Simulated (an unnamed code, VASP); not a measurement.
# Sn in VASP and in the unnamed code

INCAR

```
SYSTEM = Sn
ALGO = Fast ; EDIFF = 1E-7
ENCUT = 520 ; GGA = PE
ISIF = 2 ; ISMEAR = -1
LASPH = .TRUE. ; LCHARG = .TRUE.
LELF = .TRUE. ; LREAL = .FALSE.
LVHAR = .TRUE. ; LWAVE = .FALSE.
NBANDS = 21 ; NELM = 100
PREC = Accurate ; SIGMA = 0.05
```

File KPOINTS:

```
k-points
0
G
  9 9 9
  0 0 0
```

POSCAR

```
Sn
1.0
   -2.9978049079      2.9978049079      1.6306688148
    2.9978049079     -2.9978049079      1.6306688148
    2.9978049079      2.9978049079     -1.6306688148
Sn
2
Direct
    0.0000000000      0.0000000000      0.0000000000
    0.7500000000      0.2500000000      0.5000000000
```

The input input.yaml:

```yaml
crystal:
  lattice:
    - [-2.9978049079, 2.9978049079, 1.6306688148]
    - [2.9978049079, -2.9978049079, 1.6306688148]
    - [2.9978049079, 2.9978049079, -1.6306688148]
  atoms:
    - { symbol: Sn, position: [0.0, 0.0, 0.0] }
    - { symbol: Sn, position: [0.75, 0.25, 0.5] }
hamiltonian:
  xc: pbe
  pseudopotentials: { kind: paw }
kpoints:
  mp_grid: { grid: [9, 9, 9] }
scf:
  occupations: { method: fermi_dirac, width: 0.05 }
output:
  forces: true
  stress: true
  eigenvalues: true
```

Alike in both runs: task single point; functional PBE; k mesh 9 × 9 × 9; occupations fermi-dirac, width 0.05 eV; no spin polarisation.

|  | VASP | unnamed code |
| --- | --- | --- |
| version | VASP 6.6.1 | unnamed code |
| potentials or method | VASP PAW PBE potentials, release 64 (Sn_d) | unnamed-code PAW |
| plane-wave cutoff (eV) | 520 | 420 |
| valence electrons in the cell | 28 | 28 |

|  | VASP | unnamed code | unnamed code less VASP |
| --- | --- | --- | --- |
| gap on the k mesh at the Fermi level (eV) | none | none | - |
| pressure (GPa) | -1.4 | -1.4 | +0.06 |
| traceless stress, the component that is largest in VASP (GPa) | -0.15 | -0.15 | +0.004 |

A gap of «none» marks a metal or a gap that the smearing closes. The functional is the same, so the differences come from potentials, cutoffs and numerics.

Time and hardware:

|  | VASP | unnamed code |
| --- | --- | --- |
| wall time | not given | 2 s |
| run on | 1 core | 2 threads |
| processor | AMD EPYC 7R13 (Zen 3) | Arm Neoverse V2 |
| launch command | `mpirun -np 1 vasp_std > vasp.out` | `dft run input.yaml --threads 2 --pin off --max-ram 5632MiB --backend cpu --events-out ev --progress --plain --runs-dir out` |

Each run was timed once on a shared host, so it is rough. A time includes anything else that the run computed. The unnamed code was a development build.
